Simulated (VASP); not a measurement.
Runs of VASP 6.6.1 on Pb. It takes space group Fm-3m (No. 225, cubic). Conventional cell: a = 4.950 Å, b = 4.950 Å, c = 4.950 Å, α = 90.00°, β = 90.00°, γ = 90.00°. Within 4.6 Å of Pb (site symmetry m-3m) lie 12 Pb at 3.50 Å. 

```csv
k mesh,gap on the mesh (eV),pressure (GPa)
24 × 24 × 24,none,2.4
12 × 12 × 12,none,2.6
10 × 10 × 10,none,(a)
14 × 14 × 14,none,2.4
```

Alike in all rows: task single point; level PBE; potentials or basis VASP PAW PBE potentials, release 64 (Pb_d); no spin polarisation; cell as given; cutoff (eV) 500; smearing gaussian 0.1 eV.

Fill in the values left out.

(a) 2.1.

Caveats: spin-orbit coupling is left out, which moves the levels of the heavy elements.

A k mesh can miss the band edges, and the runs leave out spin-orbit coupling on Pb.

A gap of «none» marks levels without a gap at the run's occupations.

Timing: 4 timed runs behind this (PBE single point) took 16 s to 3.2 min of wall time each, on one MPI rank of Intel Xeon (Emerald Rapids) or Intel Xeon 8481C. Launch command: `mpirun -np 1 vasp_std > vasp.out`. The hosts were shared, so the times are rough.
